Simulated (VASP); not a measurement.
Input of a VASP 6.6.1 run:

File INCAR:

```
SYSTEM = Ge
PREC = Accurate ; ENCUT = 520
EDIFF = 1E-7 ; ISMEAR = 0
SIGMA = 0.15 ; LREAL = .False.
LASPH = .True. ; NELM = 60
ALGO = Normal ; ISIF = 2
LWAVE = .False. ; LCHARG = .True.
GGA = PS ; LELF = .True.
LVHAR = .True. ; NBANDS = 36
```

KPOINTS

```
Automatic mesh
0
Gamma
  12 12 8
  0 0 0
```

File POSCAR:

```
Ge
1.0
    3.9969678618      0.0000000000      0.0000000000
   -1.9984839309      3.4614757064      0.0000000000
    0.0000000000      0.0000000000      6.5963651449
Ge
4
Direct
    0.6666666667      0.3333333333      0.1083914494
    0.3333333333      0.6666666667      0.5629118567
    0.6666666667      0.3333333333      0.4370881433
    0.3333333333      0.6666666667      0.9370881433
```

Potentials or basis: VASP PAW PBE potentials, release 64 (Ge_d).

The run is started by

```bash
$ cat potpaw_PBE.64/Ge_d/POTCAR > POTCAR
$ mpirun -np 1 vasp_std > vasp.out
```

What does it give for the band gap on the k mesh?

Zero (bands 28 and 29 overlap by 0.61 eV).

What does it give for the largest force?

5.165 eV/Å.

Estimate the pressure.

1.9 GPa.

Forces in eV/Å, atoms in the order of the input:
```
Ge   0.000  0.000 -5.165
Ge   0.000  0.000  0.370
Ge   0.000  0.000  3.359
Ge   0.000  0.000  1.437
```

Caveat: the cell differs from its parent crystal (atom 1 (Ge) moved +0.300 Å along Cartesian [0 0 1]); the stress differs along the axes, from -2 to 10 GPa; semilocal functionals underestimate gaps, and a narrow one can read as zero; the PAW data sets were made with another functional, which shifts forces and pressure a little.

The PBEsol single point behind this (4 atoms in its input) took 15 min on one MPI rank of Intel Xeon 8259CL. The host was shared with other jobs.
